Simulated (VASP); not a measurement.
Here is a VASP 6.6.1 calculation.

INCAR

```
PREC     = Accurate       # precision mode
ENCUT    = 500            # plane-wave cutoff, eV
EDIFF    = 1E-6           # SCF threshold, eV
ISMEAR   = 0              # smearing method
SIGMA    = 0.15           # smearing width, eV
LREAL    = False          # projectors in reciprocal space
LASPH    = True           # aspherical terms in the spheres
NELM     = 120            # most SCF steps
ALGO     = Normal         # electronic algorithm
ISIF     = 2              # what is computed and relaxed
LWAVE    = False          # write WAVECAR
LCHARG   = False          # write CHGCAR
GGA      = PE             # functional
NBANDS   = 14             # bands
GGA_COMPAT= False
```

File KPOINTS:

```
Automatic mesh
0
Gamma
  18 18 18
```

The input POSCAR:

```
HfB
1.0
    0.0000000000      2.2522500000      2.3100000000
    2.2522500000      0.0000000000      2.3100000000
    2.2522500000      2.2522500000      0.0000000000
Hf B
1 1
Direct
    0.5000000000      0.5000000000      0.5000000000
    0.0000000000      0.0000000000      0.0000000000
```

Potentials or basis: VASP PAW PBE potentials, release 64 (Hf_pv, B).

The run is started by

```console
$ cat potpaw_PBE.64/Hf_pv/POTCAR potpaw_PBE.64/B/POTCAR > POTCAR
$ mpirun -np 1 vasp_std > vasp.out
```

Q: Predict the band gap on the k mesh.

A: Zero (an odd number of electrons rules out a gap without spin polarisation).

Q: Estimate the pressure.

A: 46.6 GPa.

Stress tensor (GPa, compression positive):
```
51.66  0.00  0.00
 0.00 51.66  0.00
 0.00  0.00 36.46
```

Caveat: the cell differs from its parent crystal (strain -0.025 along x and y, +0.000 along z); the stress differs along the axes, from 36 to 52 GPa; spin-orbit coupling is left out, which moves the levels of the heavy elements; an odd number of electrons without spin polarisation forces a metal; a magnetic or distorted state may lie lower.

Cost: the PBE single point behind this (2 atoms in its input) took 1.7 min (wall time) on one MPI rank of Intel Xeon 8481C. The host was shared with other jobs, which can slow a run.
